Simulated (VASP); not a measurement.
# GaAsSe3 (I-4m2) in VASP: single point with PBE

Aim: the single point of GaAsSe3 with PBE.

All numbers are computed with VASP 6.6.1; they aren't measurements. Logs are shortened: lines on timing, memory, paths and dates and some standing lists are left out, and cuts for length are marked.

## (1) The cell of the first run

The structure is tetragonal, space group I-4m2 (No. 119). The conventional cell has a = 5.220 Å, b = 5.220 Å, c = 9.802 Å, α = 90.00°, β = 90.00°, γ = 90.00°. Within 4.2 Å of Ga (site symmetry -4m2) lie 14 Se at 3.05 to 4.13 Å and 4 As at 3.58 Å. As (site symmetry -4m2) has 8 Se at 2.68 to 3.69 Å and 4 Ga at 3.58 Å within 3.7 Å. Se (site symmetry 2mm) has 2 As at 2.68 Å and 2 Se at 2.68 Å and 1 Ga at 3.05 Å within 3.5 Å. Se (site symmetry -4m2) has 4 Se at 2.68 Å and 4 Ga at 3.58 Å and 4 As at 3.69 Å within 3.7 Å.

The cell was generated, and may not be a known phase.

## (2) Single point, PBE

INCAR

```
PREC = Accurate
ENCUT = 500
EDIFF = 1E-6
ISMEAR = 0
SIGMA = 0.15
LREAL = F
LASPH = T
NELM = 120
ALGO = Normal
ISIF = 2
LWAVE = F
LCHARG = F
GGA = PE
NBANDS = 26
GGA_COMPAT = F
```

KPOINTS

```
regular mesh
0
Gamma
  4 4 4
```

POSCAR

```
GaAsSe3
1.0
   -2.6098044567      2.6098044567      4.9011177818
    2.6098044567     -2.6098044567      4.9011177818
    2.6098044567      2.6098044567     -4.9011177818
Ga As Se
1 1 3
Direct
    0.0000000000      0.0000000000      0.0000000000
    0.2500000000      0.7500000000      0.5000000000
    0.6890146901      0.6890146901      0.0000000000
    0.3109853099      0.3109853099      0.0000000000
    0.7500000000      0.2500000000      0.5000000000
```

Potentials or basis: VASP PAW PBE potentials, release 64 (Ga_d, As, Se).

Started as:

```sh
$ cat potpaw_PBE.64/Ga_d/POTCAR potpaw_PBE.64/As/POTCAR potpaw_PBE.64/Se/POTCAR > POTCAR
$ mpirun -np 1 vasp_std > vasp.out
```

OUTCAR:

```text
PREC = Accurate
   ENCUT = 500
   EDIFF = 1E-6
   ISMEAR = 0
   LREAL = F
   LASPH = T
   NELM = 120
   ISIF = 2
   GGA = PE

 ion  position               nearest neighbor table
   1  0.000  0.000  0.000-
   2  0.250  0.750  0.500-   4 2.68   3 2.68   4 2.68   3 2.68
   3  0.689  0.689  0.000-   2 2.68   5 2.68   2 2.68   5 2.68
   4  0.311  0.311  0.000-   2 2.68   5 2.68   2 2.68   5 2.68
   5  0.750  0.250  0.500-   4 2.68   3 2.68   4 2.68   3 2.68

  LATTYP: Found a body centered tetragonal cell.
 ALAT       =     5.2196089134
 C/A-ratio  =     1.8779636034

  Lattice vectors:

 A1 = (  -2.6098044567,   2.6098044567,   4.9011177818)
 A2 = (   2.6098044567,  -2.6098044567,   4.9011177818)
 A3 = (   2.6098044567,   2.6098044567,  -4.9011177818)

Analysis of symmetry for initial positions (statically):
=====================================================================
 Subroutine PRICEL returns:
 Original cell was already a primitive cell.

 Routine SETGRP: Setting up the symmetry group for a
 body centered tetragonal supercell.

 Subroutine GETGRP returns: Found  8 space group operations
 (whereof  8 operations were pure point group operations)
 out of a pool of 16 trial point group operations.

The static configuration has the point symmetry D_2d.

Analysis of symmetry for dynamics (positions and initial velocities):
=====================================================================
 Subroutine PRICEL returns:
 Original cell was already a primitive cell.

 Routine SETGRP: Setting up the symmetry group for a
 body centered tetragonal supercell.

 Subroutine GETGRP returns: Found  8 space group operations
 (whereof  8 operations were pure point group operations)
 out of a pool of 16 trial point group operations.

The dynamic configuration has the point symmetry D_2d.

 Subroutine INISYM returns: Found  8 space group operations
 (whereof  8 operations are pure point group operations),
 and found     1 'primitive' translations

----------------------------------------------------------------------------------------

                                     Primitive cell

[... 79 lines left out ...]
   LNONCOLLINEAR =      F non collinear calculations
   LSORBIT =      F    spin-orbit coupling
   LASPH  =      T    aspherical Exc in radial PAW
   ENCUT  =  500.0 eV  36.75 Ry    6.06 a.u.  11.19 11.19 11.19*2*pi/ulx,y,z
   NELM   =    120;   NELMIN=  2; NELMDL= -5     # of ELM steps
   EDIFF  = 0.1E-05   stopping-criterion for ELM
   LREAL  =      F    real-space projection
   EDIFFG = 0.1E-04   stopping-criterion for IOM
   NSW    =      0    number of steps for IOM
   IBRION =     -1    ionic relax: 0-MD 1-quasi-New 2-CG
   NFREE  =      0    steps in history (QN), initial steepest desc. (CG)
   ISIF   =      2    stress and relaxation
   ISYM   =      2    0-nonsym 1-usesym 2-fastsym
   POTIM  = 0.5000    time-step for ionic-motion
   TEBEG  =    0.0;   TEEND  =   0.0 temperature during run
   PSTRESS=    0.0 pullay stress
   NELECT =      36.0000    total number of electrons
   NUPDOWN=      -1.0000    fix difference up-down
   EMIN   =  10.00;   EMAX   =-10.00  energy-range for DOS
   EFERMI =   0.00;   METHOD = LEGACY
   ISMEAR =     0;   SIGMA  =   0.15  broadening in eV -4-tet -1-fermi 0-gaus
   EFERMI_NEDOS =   21; number of points for ismear=-14 and -15
   IALGO  =     38    algorithm
   IMIX   =      4    mixing-type and parameters
     AMIX     =   0.40;   BMIX     =  1.00
     AMIX_MAG =   1.60;   BMIX_MAG =  1.00
  volume/ion in A,a.u.               =      26.71       180.22
  Fermi-wavevector in a.u.,A,eV,Ry     =   1.057593  1.998561 15.218162  1.118503
  Thomas-Fermi vector in A             =   2.192872
   LORBIT       =      0    0 simple, 1 ext, 2 COOP (PROOUT), +10 PAW based schemes
   GGA     = PE    functional components
   LHFCALC =     F    Hartree Fock is set to
   AEXX    =    0.0000 exact exchange contribution
   IVDW    =     0    specifies the selected vdW correction
   LEPSILON=     F    determine dielectric tensor
   LRPA    =     F    only Hartree local field effects (RPA)
 non-spin polarized calculation
 Gauss-broadening in eV      SIGMA  =   0.15
  energy-cutoff  :      500.00
  volume of cell :      133.53
 maximum number of plane-waves:      3422
 NGX is ok and might be reduce to    48

 number of electron      36.0000001 magnetization

 Free energy of the ion-electron system (eV)
  ---------------------------------------------------
  ext. energy  EPLUGINS =         0.00000000
  ---------------------------------------------------
  free energy    TOTEN  =       -17.33144883 eV

  energy without entropy =      -17.31713224  energy(sigma->0) =      -17.32429054

 E-fermi :   3.2963     XC(G=0):  -9.0034

 val. band max:        3.2925533188   @ k =   0.2500   0.0000   0.0000
 cond. band min:       3.4714797606   @ k =   0.5000   0.5000   0.0000
 fundamental gap:      0.1789264418
 Fermi energy:         3.2962899181

 k-point     1 :       0.0000    0.0000    0.0000
  band No.  band energies     occupation
      1     -12.2734      2.00000
      2     -11.7352      2.00000
      3     -11.7346      2.00000
      4     -11.7129      2.00000
      5     -11.7129      2.00000
      6     -11.6824      2.00000
[... 366 lines left out ...]
     25       7.5530      0.00000
     26       7.5530      0.00000

------------------------ aborting loop because EDIFF is reached ----------------------------------------

  FORCE on cell =-STRESS in cart. coord.  units (eV):
  Direction    XX          YY          ZZ          XY          YZ          ZX
  --------------------------------------------------------------------------------------
  -------------------------------------------------------------------------------------
  Total        0.2088665      0.2088665      0.5595840      0.0000000      0.0000000      0.0000000
  in kB        2.5061568      2.5061568      6.7143628      0.0000000      0.0000000      0.0000000
  external PRESSURE =       3.9088921 kB  Pullay stress =       0.0000000 kB

 VOLUME and BASIS-vectors are now :
 -----------------------------------------------------------------------------
  energy-cutoff  :      500.00
  volume of cell :      133.53
      direct lattice vectors                 reciprocal lattice vectors
    -2.609804457  2.609804457  4.901117782     0.000000000  0.191585235  0.102017544
     2.609804457 -2.609804457  4.901117782     0.191585235  0.000000000  0.102017544
     2.609804457  2.609804457 -4.901117782     0.191585235  0.191585235  0.000000000

 POSITION                                       TOTAL-FORCE (eV/Angst)
 -----------------------------------------------------------------------------------
      0.00000      0.00000      0.00000        -0.000000      0.000000     -0.000000
      2.60980      0.00000      2.45056        -0.000000      0.000000      0.000000
      0.00000      0.00000      6.75388         0.000000     -0.000000     -0.003760
      0.00000      0.00000      3.04835         0.000000     -0.000000      0.003760
      0.00000      2.60980      2.45056        -0.000000      0.000000      0.000000
 -----------------------------------------------------------------------------------
    total drift:                               -0.000000      0.000000     -0.000000

  FREE ENERGIE OF THE ION-ELECTRON SYSTEM (eV)
  ---------------------------------------------------
  free  energy   TOTEN  =       -17.3314488318 eV

  energy  without entropy=      -17.3171322406  energy(sigma->0) =      -17.32429054
```

stdout:

```text
POSCAR found type information on POSCAR GaAsSe
 POSCAR found :  3 types and       5 ions
 scaLAPACK will be used
 LDA part: xc-table for (Slater+PW92), standard interpolation
 POSCAR, INCAR and KPOINTS ok, starting setup
 FFT: planning ... GRIDC
 FFT: planning ... GRID_SOFT
 FFT: planning ... GRID
 WAVECAR not read
 entering main loop
```

Wall time 81 s (1 thread of Intel Xeon (Emerald Rapids), shared host); peak memory 0.33 GiB.

What came out:

| Property | Result |
| --- | --- |
| Free energy | -17.3314 eV |
| Pressure | 0.4 GPa |
| Largest force | 0.004 eV/Å |
| Band gap on the k mesh | zero (bands 18 and 19 overlap by 1.05 eV) |

Forces in eV/Å, atoms in the order of the input:
```
Ga   0.000  0.000  0.000
As   0.000  0.000  0.000
Se   0.000  0.000 -0.004
Se   0.000  0.000  0.004
Se   0.000  0.000  0.000
```

The gap in the log of VASP goes by the Fermi energy; the results here count the filled bands.